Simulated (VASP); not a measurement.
# Ti5Se8 in VASP: molecular dynamics with PBE+D3(BJ)

Aim: the molecular dynamics of Ti5Se8 with PBE+D3(BJ).

Program: VASP 6.6.1. These are calculated values, not measurements. Logs are shortened: lines on timing, memory, paths and dates and some standing lists are left out, and cuts for length are marked.

## (1) The cell of the first run

The cell holds a slab with vacuum, 13 atoms: a = 7.080 Å, b = 7.080 Å, c = 15.900 Å, α = 90.00°, β = 90.00°, γ = 120.00°.

## (2) Molecular dynamics, PBE+D3(BJ)

File INCAR:

```
SYSTEM = Ti5Se8
  ALGO = Normal
  EDIFF = 1E-5
  ENCUT = 350
  GGA = PE
  GGA_COMPAT = .FALSE.
  IBRION = 0
  ISIF = 2
  ISMEAR = -1
  ISYM = 0
  IVDW = 12
  LASPH = .TRUE.
  LCHARG = .FALSE.
  LREAL = .FALSE.
  LWAVE = .FALSE.
  MAXMIX = 40
  MDALGO = 2
  NBANDS = 66
  NELM = 120
  NELMDL = -8
  NELMIN = 4
  NSW = 40
  POTIM = 3.0
  PREC = Normal
  RANDOM_SEED = 749624 0 0
  SIGMA = 0.15
  SMASS = 0
  TEBEG = 1050.0
  TEEND = 1050.0
```

File KPOINTS:

```
k-points
0
G
  2 2 1
  0 0 0
```

File POSCAR:

```
Ti5Se8
1.0
    7.0800000000      0.0000000000      0.0000000000
   -3.5400000000      6.1314600000      0.0000000000
    0.0000000000      0.0000000000     15.9000000000
Ti Se
5 8
Direct
    0.0165587300     -0.0153442000      0.1662676900
   -0.0252744500      0.5027260000      0.1626982400
    0.4553658100     -0.0328896300      0.1799876000
    0.4909950000      0.4669020200      0.1622070500
    0.0200676300      0.5116665800      0.3282704200
    0.3189325900      0.1817824700      0.2739065600
    0.1566623100      0.3300243800      0.0671153700
    0.3903353300      0.6969171200      0.2944558700
    0.1514392000      0.7912488900      0.0564609400
    0.8281602100      0.1532176400      0.2759170700
    0.6456390700      0.3017145100      0.0799771000
    0.8049316000      0.6483202300      0.2732827000
    0.6415304300      0.8209192900      0.0892001200
```

Potentials or basis: VASP PAW PBE potentials, release 64 (Ti_sv, Se).

Command:

```console
> cat potpaw_PBE.64/Ti_sv/POTCAR potpaw_PBE.64/Se/POTCAR > POTCAR
> mpirun -np 1 vasp_std > vasp.out
```

OUTCAR:

```text
SYSTEM = Ti5Se8
   EDIFF = 1E-5
   ENCUT = 350
   GGA = PE
   IBRION = 0
   ISIF = 2
   ISMEAR = -1
   ISYM = 0
   IVDW = 12
   LASPH = .TRUE.
   LREAL = .FALSE.
   NELM = 120
   NELMDL = -8
   NELMIN = 4
   NSW = 40
   POTIM = 3.0
   PREC = Normal
   TEBEG = 1050.0
 IVDW          = 12

 ion  position               nearest neighbor table
   1  0.017  0.985  0.166-   6 2.54  13 2.61   7 2.65   9 2.67  12 2.69  10 2.80
   2  0.975  0.503  0.163-  11 2.42   9 2.46  12 2.62   5 2.65   7 2.65  10 2.81
   3  0.455  0.967  0.180-  13 2.50   8 2.51  11 2.60   6 2.63   9 2.71  10 2.75
   4  0.491  0.467  0.162-  11 2.36  13 2.47   6 2.50   7 2.56  12 2.62
   5  0.020  0.512  0.328-   8 2.33  12 2.34  10 2.35   2 2.65
   6  0.319  0.182  0.274-   4 2.50   1 2.54   3 2.63
   7  0.157  0.330  0.067-   4 2.56   1 2.65   2 2.65
   8  0.390  0.697  0.294-   5 2.33   3 2.51
   9  0.151  0.791  0.056-   2 2.46   1 2.67   3 2.71
  10  0.828  0.153  0.276-   5 2.35   3 2.75   1 2.80   2 2.81
  11  0.646  0.302  0.080-   4 2.36   2 2.42   3 2.60
  12  0.805  0.648  0.273-   5 2.34   2 2.62   4 2.62   1 2.69
  13  0.642  0.821  0.089-   4 2.47   3 2.50   1 2.61

IMPORTANT INFORMATION: All symmetrisations will be switched off!
NOSYMM: (Re-)initialisation of all symmetry stuff for point group C_1.

----------------------------------------------------------------------------------------

                                     Primitive cell

  volume of cell :     690.2307

  direct lattice vectors                    reciprocal lattice vectors
     7.080000000  0.000000000  0.000000000     0.141242938  0.081546646  0.000000000
    -3.540000000  6.131460000  0.000000000     0.000000000  0.163093293  0.000000000
     0.000000000  0.000000000 15.900000000     0.000000000  0.000000000  0.062893082

  length of vectors
     7.080000000  7.080000122 15.900000000     0.163093295  0.163093293  0.062893082

  position of ions in fractional coordinates (direct lattice)
     0.016558730  0.984655800  0.166267690
     0.974725550  0.502726000  0.162698240
     0.455365810  0.967110370  0.179987600
     0.490995000  0.466902020  0.162207050
     0.020067630  0.511666580  0.328270420
     0.318932590  0.181782470  0.273906560
     0.156662310  0.330024380  0.067115370
     0.390335330  0.696917120  0.294455870
     0.151439200  0.791248890  0.056460940
     0.828160210  0.153217640  0.275917070
     0.645639070  0.301714510  0.079977100
     0.804931600  0.648320230  0.273282700
     0.641530430  0.820919290  0.089200120

  ion indices of the primitive-cell ions
   primitive index   ion index
                 1           1
                 2           2
                 3           3
                 4           4
                 5           5
                 6           6
                 7           7
                 8           8
                 9           9
                10          10
                11          11
                12          12
                13          13

----------------------------------------------------------------------------------------

 KPOINTS: k-points

Automatic generation of k-mesh.
 Grid dimensions read from file:
 generate k-points for:    2    2    1

 Generating k-lattice:

  Cartesian coordinates                     Fractional coordinates (reciprocal lattice)
     0.070621469  0.040773323  0.000000000     0.500000000  0.000000000  0.000000000
     0.000000000  0.081546646  0.000000000     0.000000000  0.500000000  0.000000000
     0.000000000  0.000000000  0.062893082     0.000000000  0.000000000  1.000000000

  Length of vectors
     0.081546648  0.081546646  0.062893082

  Shift w.r.t. Gamma in fractional coordinates (k-lattice)
     0.000000000  0.000000000  0.000000000

 Subroutine IBZKPT returns following result:
 ===========================================

 Found      4 irreducible k-points:

 Following reciprocal coordinates:
            Coordinates               Weight
  0.000000  0.000000  0.000000      1.000000
  0.500000  0.000000  0.000000      1.000000
  0.000000  0.500000  0.000000      1.000000
  0.500000  0.500000  0.000000      1.000000
   k-points           NKPTS =      4   k-points in BZ     NKDIM =      4   number of bands    NBANDS=     66
   number of dos      NEDOS =    301   number of ions     NIONS =     13
   total plane-waves  NPLWV =  81920
   dimension x,y,z NGX =    32 NGY =   32 NGZ =   80
   dimension x,y,z NGXF=    64 NGYF=   64 NGZF=  160
   ions per type =               5   8
   NGX,Y,Z   is equivalent  to a cutoff of   7.51,  7.51,  8.36 a.u.
   NGXF,Y,Z  is equivalent  to a cutoff of  15.03, 15.03, 16.73 a.u.
 SYSTEM =  Ti5Se8
   PREC   = normal    normal or accurate (medium, high low for compatibility)
   ISTART =      0    job   : 0-new  1-cont  2-samecut
   ICHARG =      2    charge: 1-file 2-atom 10-const
   ISPIN  =      1    spin polarized calculation?
   LNONCOLLINEAR =      F non collinear calculations
   LSORBIT =      F    spin-orbit coupling
   LASPH  =      T    aspherical Exc in radial PAW
   ENCUT  =  350.0 eV  25.72 Ry    5.07 a.u.  10.80 10.80 24.25*2*pi/ulx,y,z
   NELM   =    120;   NELMIN=  4; NELMDL= -8     # of ELM steps
   EDIFF  = 0.1E-04   stopping-criterion for ELM
   LREAL  =      F    real-space projection
   EDIFFG = 0.1E-03   stopping-criterion for IOM
   NSW    =     40    number of steps for IOM
   IBRION =      0    ionic relax: 0-MD 1-quasi-New 2-CG
   NFREE  =      0    steps in history (QN), initial steepest desc. (CG)
   ISIF   =      2    stress and relaxation
   ISYM   =      0    0-nonsym 1-usesym 2-fastsym
   POTIM  = 3.0000    time-step for ionic-motion
   TEBEG  = 1050.0;   TEEND  =1050.0 temperature during run
   PSTRESS=    0.0 pullay stress
   NELECT =     108.0000    total number of electrons
   NUPDOWN=      -1.0000    fix difference up-down
   EMIN   =  10.00;   EMAX   =-10.00  energy-range for DOS
   EFERMI =   0.00;   METHOD = LEGACY
   ISMEAR =    -1;   SIGMA  =   0.15  broadening in eV -4-tet -1-fermi 0-gaus
   EFERMI_NEDOS =   21; number of points for ismear=-14 and -15
   IALGO  =     38    algorithm
   IMIX   =      4    mixing-type and parameters
     AMIX     =   0.40;   BMIX     =  1.00
     AMIX_MAG =   1.60;   BMIX_MAG =  1.00
  volume/ion in A,a.u.               =      53.09       358.30
  Fermi-wavevector in a.u.,A,eV,Ry     =   0.882168  1.667056 10.588332  0.778220
  Thomas-Fermi vector in A             =   2.002763
   LORBIT       =      0    0 simple, 1 ext, 2 COOP (PROOUT), +10 PAW based schemes
   GGA     = PE    functional components
   LHFCALC =     F    Hartree Fock is set to
   AEXX    =    0.0000 exact exchange contribution
   IVDW    =    12    specifies the selected vdW correction
   LEPSILON=     F    determine dielectric tensor
   LRPA    =     F    only Hartree local field effects (RPA)
 molecular dynamics for ions
 non-spin polarized calculation
  energy-cutoff  :      350.00
  volume of cell :      690.23
 maximum number of plane-waves:     10280
   NGX = 21   NGY = 21   NGZ = 49

--------------------------------------- Ionic step        1  -------------------------------------------

 number of electron     107.9999968 magnetization

 Free energy of the ion-electron system (eV)
  ---------------------------------------------------
  ext. energy  EPLUGINS =         0.00000000
  ---------------------------------------------------
  free energy    TOTEN  =       -78.87687320 eV

  energy without entropy =      -78.19244181  energy(sigma->0) =      -78.53465750

------------------------ aborting loop because EDIFF is reached ----------------------------------------

 Edisp (eV)   -4.03831

 E8    (eV) :    -1.8677

  FORCE on cell =-STRESS in cart. coord.  units (eV):
  Direction    XX          YY          ZZ          XY          YZ          ZX
  --------------------------------------------------------------------------------------
  -------------------------------------------------------------------------------------
  Total       4.53848     2.11669    -4.46526     0.02660    -1.82307    -0.17305
  in kB      10.53481     4.91330   -10.36486     0.06174    -4.23174    -0.40169
  external pressure =        1.69 kB  Pullay stress =        0.00 kB

 VOLUME and BASIS-vectors are now :
 -----------------------------------------------------------------------------
  energy-cutoff  :      350.00
  volume of cell :      690.23
      direct lattice vectors                 reciprocal lattice vectors
     7.080000000  0.000000000  0.000000000     0.141242938  0.081546646  0.000000000
    -3.540000000  6.131460000  0.000000000     0.000000000  0.163093293  0.000000000
     0.000000000  0.000000000 15.900000000     0.000000000  0.000000000  0.062893082
[... 145 lines left out ...]
  energy  without entropy=      -82.2968907188  energy(sigma->0) =      -82.63178286

  ENERGY OF THE ELECTRON-ION-THERMOSTAT SYSTEM (eV)
  ---------------------------------------------------
% ion-electron   TOTEN  =       -82.966675  see above
  kinetic energy EKIN   =         1.678727
  kin. lattice  EKIN_LAT=         0.000000  (temperature 1082.26 K)
  nose potential ES     =         0.001305
  nose kinetic   EPS    =         0.000033
  ---------------------------------------------------
  total energy   ETOTAL =       -81.286611 eV

[... ionic steps 4 to 37 ...]

--------------------------------------- Ionic step       38  -------------------------------------------

 number of electron     108.0000004 magnetization

------------------------ aborting loop because EDIFF is reached ----------------------------------------

 Edisp (eV)   -4.02965

 E8    (eV) :    -1.8612

  FORCE on cell =-STRESS in cart. coord.  units (eV):
  Direction    XX          YY          ZZ          XY          YZ          ZX
  --------------------------------------------------------------------------------------
  -------------------------------------------------------------------------------------
  Total       3.44966     5.19457     0.49804     0.31571     4.29509    -0.55335
  in kB       8.00741    12.05775     1.15606     0.73283     9.96984    -1.28445
  external pressure =        7.07 kB  Pullay stress =        0.00 kB
[... 95 lines left out ...]
  ENERGY OF THE ELECTRON-ION-THERMOSTAT SYSTEM (eV)
  ---------------------------------------------------
% ion-electron   TOTEN  =       -82.054340  see above
  kinetic energy EKIN   =         1.425040
  kin. lattice  EKIN_LAT=         0.000000  (temperature  918.71 K)
  nose potential ES     =        -0.725498
  nose kinetic   EPS    =         0.068459
  ---------------------------------------------------
  total energy   ETOTAL =       -81.286339 eV

--------------------------------------- Ionic step       40  -------------------------------------------

 number of electron     107.9999924 magnetization

 Free energy of the ion-electron system (eV)
  ---------------------------------------------------
  ext. energy  EPLUGINS =         0.00000000
  ---------------------------------------------------
  free energy    TOTEN  =       -77.97225062 eV

  energy without entropy =      -77.30876686  energy(sigma->0) =      -77.64050874

 E-fermi :  -0.1963     XC(G=0):  -4.7832

 val. band max:       -0.2274806718   @ k =   0.0000   0.0000   0.0000
 cond. band min:      -0.1931221784   @ k =   0.5000   0.5000   0.0000
 fundamental gap:      0.0343584934
 Fermi energy:        -0.1962671982

 k-point     1 :       0.0000    0.0000    0.0000
  band No.  band energies     occupation
      1     -57.9186      2.00000
      2     -57.7485      2.00000
      3     -57.5942      2.00000
      4     -57.5033      2.00000
      5     -57.2686      2.00000
      6     -34.2572      2.00000
[... 58 lines left out ...]
     65       1.3076      0.00009
     66       1.3516      0.00007

 k-point     2 :       0.5000    0.0000    0.0000
  band No.  band energies     occupation
      1     -57.9186      2.00000
      2     -57.7485      2.00000
      3     -57.5942      2.00000
      4     -57.5033      2.00000
      5     -57.2686      2.00000
      6     -34.2559      2.00000
[... 58 lines left out ...]
     65       1.3080      0.00009
     66       1.3720      0.00006

 k-point     3 :       0.0000    0.5000    0.0000
  band No.  band energies     occupation
      1     -57.9186      2.00000
      2     -57.7485      2.00000
      3     -57.5942      2.00000
      4     -57.5033      2.00000
      5     -57.2686      2.00000
      6     -34.2554      2.00000
[... 58 lines left out ...]
     65       1.2217      0.00016
     66       1.4064      0.00005

 k-point     4 :       0.5000    0.5000    0.0000
  band No.  band energies     occupation
      1     -57.9186      2.00000
      2     -57.7485      2.00000
      3     -57.5942      2.00000
      4     -57.5033      2.00000
      5     -57.2686      2.00000
      6     -34.2543      2.00000
[... 102 lines left out ...]
  FREE ENERGIE OF THE ION-ELECTRON SYSTEM (eV)
  ---------------------------------------------------
  free  energy   TOTEN  =       -81.9949165669 eV

  energy  without entropy=      -81.3314328117  energy(sigma->0) =      -81.66317469

  ENERGY OF THE ELECTRON-ION-THERMOSTAT SYSTEM (eV)
  ---------------------------------------------------
% ion-electron   TOTEN  =       -81.994917  see above
  kinetic energy EKIN   =         1.433342
  kin. lattice  EKIN_LAT=         0.000000  (temperature  924.06 K)
  nose potential ES     =        -0.802137
  nose kinetic   EPS    =         0.077846
  ---------------------------------------------------
  total energy   ETOTAL =       -81.285865 eV
```

Wall time 48 min (1 thread of Intel Xeon 8259CL, shared host); peak memory 0.45 GiB.

Results:

```
Dispersion energy per atom : -0.309 eV
```

Caveat: the k points lie up to 0.51 Å⁻¹ apart.
